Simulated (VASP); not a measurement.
Wanted: the native input for a VASP 6.6.1 run.

- Task: single point
- Functional: PBEsol
- Dispersion: D4
- Potentials or basis: VASP PAW PBE potentials, release 64 (S, Mo_sv, Se, O, Zr_sv, C)
- Cutoff: 520 eV
- k mesh: 12 × 12 × 1
- Occupations: gaussian, width 0.04 eV
- Spin: no spin polarisation
- Dipole correction: yes
- Further INCAR settings: ALGO = Normal; EDIFF = 1e-06; NBANDS = 43; NELMDL = -8

The structure of Zr2MoCSeSO2 (an interface model) lies in POSCAR:

```
Zr2MoCSeSO2
1.0
    3.1854279809      0.0000000000      0.0000000000
   -1.5927139904      2.7586615534      0.0000000000
    0.0000000000      0.0000000000     26.0000000000
S Mo Se O Zr C
1 1 1 2 2 1
Direct
    0.6666666667      0.3333333333      0.2960948516
    0.3333333333      0.6666666667      0.3548717145
    0.6666666667      0.3333333333      0.4201931190
    0.3333333333      0.6666666667      0.5277729667
    0.6666666667      0.3333333333      0.7089922473
    0.6666666667      0.3333333333      0.5644360156
    0.3333333333      0.6666666667      0.6720862465
    0.0000000000      0.0000000000      0.6182451464
```

One way to write it, as run:

INCAR

```
SYSTEM = Zr2MoCSeSO2
ALGO = Normal
DIPOL = 0.5 0.5 0.520
EDIFF = 1E-6
ENCUT = 520
GGA = PS
GGA_COMPAT = .FALSE.
IDIPOL = 3
ISIF = 2
ISMEAR = 0
IVDW = 13
LASPH = .TRUE.
LCHARG = .FALSE.
LDIPOL = .TRUE.
LREAL = .FALSE.
LWAVE = .FALSE.
NBANDS = 43
NELM = 120
NELMDL = -8
PREC = Accurate
SIGMA = 0.04
```

KPOINTS

```
k-points
0
G
  12 12 1
  0 0 0
```

Potentials or basis: VASP PAW PBE potentials, release 64 (S, Mo_sv, Se, O, Zr_sv, C).

Launch:

```console
$ cat potpaw_PBE.64/S/POTCAR potpaw_PBE.64/Mo_sv/POTCAR potpaw_PBE.64/Se/POTCAR potpaw_PBE.64/O/POTCAR potpaw_PBE.64/Zr_sv/POTCAR potpaw_PBE.64/C/POTCAR > POTCAR
$ mpirun -np 1 vasp_std > vasp.out
```

Results of the run:

```
Largest force              : 0.050 eV/Å
Band gap on the k mesh     : 0.50 eV (least direct gap 1.12 eV)
Dispersion energy per atom : -0.148 eV
```

Caveat: the PAW data sets were made with another functional, which shifts forces and pressure a little.

It took 11 min on 1 thread of Intel(R) Xeon(R) Processor (Emerald Rapids), with other jobs on the host, peak memory 0.49 GiB.
